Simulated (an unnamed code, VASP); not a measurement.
# Two plane-wave programs on ZrCl5

Contents of INCAR:

```
SYSTEM = ZrCl5
PREC = Accurate ; ENCUT = 600
EDIFF = 1E-6 ; ISMEAR = 0
SIGMA = 0.1 ; LREAL = .False.
LASPH = .True. ; NELM = 80
ALGO = Normal ; ISIF = 3
LWAVE = .False. ; LCHARG = .False.
GGA = PE ; IBRION = 2
NSW = 90 ; EDIFFG = -0.04
```

The input KPOINTS:

```
Automatic mesh
0
Gamma
  3 3 4
  0 0 0
```

POSCAR

```
ZrCl5
1.0
    6.3353168300      0.0000000000      0.0000000000
   -3.1676584200      5.4865453200      0.0000000000
    0.0000000000      0.0000000000      4.5246517700
Zr Cl
1 5
Direct
    0.3333333300      0.6666666700      0.0000000000
    0.1355880700      0.8644119300      0.0000000000
    0.1355880700      0.2711761400      0.0000000000
    0.7288238600      0.8644119300      0.0000000000
    0.0000000000      0.0000000000      0.5000000000
    0.3333333300      0.6666666700      0.5000000000
```

Input for the unnamed code:

```yaml
crystal:
  lattice:
    - [6.33531683, 0.0, 0.0]
    - [-3.16765842, 5.48654532, 0.0]
    - [0.0, 0.0, 4.52465177]
  atoms:
    - { symbol: Zr, position: [0.33333333, 0.66666667, 0.0] }
    - { symbol: Cl, position: [0.13558807, 0.86441193, 0.0] }
    - { symbol: Cl, position: [0.13558807, 0.27117614, 0.0] }
    - { symbol: Cl, position: [0.72882386, 0.86441193, 0.0] }
    - { symbol: Cl, position: [0.0, 0.0, 0.5] }
    - { symbol: Cl, position: [0.33333333, 0.66666667, 0.5] }
basis:
  ecutwfc: 420
kpoints:
  mp_grid: { grid: [3, 3, 4] }
hamiltonian:
  xc: pbe
scf:
  occupations: { method: gaussian, width: 0.1 }
  lower_state_search: "off"
output:
  forces: true
  stress: true
  eigenvalues: true
relax:
  adjacent_minimum: "off"
  f_tol: 0.04
  max_steps: 70
  cell: { stress_tol: 0.4 }
```

Alike in both runs: task relaxation of cell and atoms; functional PBE; k mesh 3 × 3 × 4; occupations gaussian, width 0.1 eV; no spin polarisation.

|  | VASP | unnamed code |
| --- | --- | --- |
| version | VASP 6.6.1 | unnamed code |
| potentials or method | VASP PAW PBE potentials, release 64 (Zr_sv, Cl) | scalar-relativistic, plane waves, PAW |
| plane-wave cutoff (eV) | 600 | 420 |
| valence electrons in the cell | 47 | 47 |

|  | VASP | unnamed code | unnamed code less VASP |
| --- | --- | --- | --- |
| gap on the k mesh at the Fermi level, each at its own relaxed structure (eV) | none | none | - |
| relaxed volume (Å³/atom) | 47.84 | 48.35 | +0.517 |
| relaxed length of the cell vector where the two differ most in proportion (Å) | 8.055 | 8.089 | +0.0347 |

A gap of «none» marks a metal or a gap that the smearing closes.

The k mesh is coarse, so the values compare programs but aren't converged. Noted on VASP's run: the volume moved by over 15 %.

Time and hardware:

|  | unnamed code | VASP |
| --- | --- | --- |
| wall time | 50 s | not given |
| run on | 1 thread | 1 core |
| processor | Intel Xeon Platinum 8581C (Emerald Rapids) | Intel Xeon 8259CL |
| launch command | `dft run input.yaml --threads 1 --pin off --max-ram 2560MiB --backend cpu --events-out ev --progress --plain --runs-dir out` | `mpirun -np 1 vasp_std > vasp.out` |

Each run was timed once on a shared host, so it is rough. The unnamed code's time covers its whole relaxation, of 13 steps. The unnamed code was a development build. These times show the scale of the cost.
